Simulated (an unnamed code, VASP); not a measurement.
**One calculation of Ca2Se, two programs**

Contents of INCAR:

```
SYSTEM = Ca2Se
PREC = Accurate ; ENCUT = 600
EDIFF = 1E-6 ; ISMEAR = 0
SIGMA = 0.1 ; LREAL = .False.
LASPH = .True. ; NELM = 80
ALGO = Normal ; ISIF = 3
LWAVE = .False. ; LCHARG = .False.
GGA = PE ; IBRION = 2
NSW = 90 ; EDIFFG = -0.04
```

File KPOINTS:

```
regular mesh
0
Gamma
  6 6 4
  0 0 0
```

The input POSCAR:

```
Ca2Se
1.0
    3.5217130300      0.0000000000      0.0000000000
   -1.7608565100      3.0498929500      0.0000000000
    0.0000000000      0.0000000000      6.5265120400
Ca Se
2 1
Direct
    0.6666666700      0.3333333300      0.7587290400
    0.3333333300      0.6666666700      0.2412709600
    0.0000000000      0.0000000000      0.0000000000
```

Input for the unnamed code:

```yaml
crystal:
  lattice:
    - [3.52171303, 0.0, 0.0]
    - [-1.76085651, 3.04989295, 0.0]
    - [0.0, 0.0, 6.52651204]
  atoms:
    - { symbol: Ca, position: [0.66666667, 0.33333333, 0.75872904] }
    - { symbol: Ca, position: [0.33333333, 0.66666667, 0.24127096] }
    - { symbol: Se, position: [0.0, 0.0, 0.0] }
basis:
  ecutwfc: 420
kpoints:
  mp_grid: { grid: [6, 6, 4] }
hamiltonian:
  xc: pbe
scf:
  occupations: { method: gaussian, width: 0.1 }
  lower_state_search: "off"
output:
  forces: true
  stress: true
  eigenvalues: true
relax:
  adjacent_minimum: "off"
  f_tol: 0.04
  max_steps: 70
  cell: { stress_tol: 0.4 }
```

Change from the starting cell: species swapped into the VSe2 type (P-3m1, No. 164).

Alike in both runs: task relaxation of cell and atoms; functional PBE; k mesh 6 × 6 × 4; occupations gaussian, width 0.1 eV; no spin polarisation.

|  | VASP | unnamed code |
| --- | --- | --- |
| version | VASP 6.6.1 | unnamed code |
| potentials or method | VASP PAW PBE potentials, release 64 (Ca_sv, Se), cutoff 600 eV | scalar-relativistic, plane waves, PAW |
| valence electrons in the cell | 26 | 36 |

The unnamed code gave:

* gap on the k mesh at the Fermi level, each at its own relaxed structure (eV): none
* relaxed volume (Å³/atom): 32.87
* relaxed cell length with the largest relative difference (Å): 4.083

Problem. Which values does VASP return?

Solution. gap on the k mesh at the Fermi level, each at its own relaxed structure (eV): none; relaxed volume (Å³/atom): 33.28; relaxed cell length with the largest relative difference (Å): 4.115.

A gap of «none» marks a metal or a gap that the smearing closes. VASP's potentials hold 26 valence electrons a cell and the unnamed code's 36, so a difference there can come from the potentials and not from the codes.

Noted on VASP's run: the volume moved by over 15 %.

Cost of the runs:

|  | unnamed code | VASP |
| --- | --- | --- |
| wall time | 11 s | not given |
| run on | 1 thread | 1 core |
| processor | Intel Xeon Platinum 8488C (Sapphire Rapids) | AMD EPYC 7R13 (Zen 3) |
| launch command | `dft run input.yaml --threads 1 --pin off --max-ram 2560MiB --backend cpu --events-out ev --progress --plain --runs-dir out` | `mpirun -np 1 vasp_std > vasp.out` |

Each time is that of a single run on a shared host, so it is rough. The unnamed code's time covers its whole relaxation, of 6 steps. The unnamed code was a development build. These times show the scale of the cost.
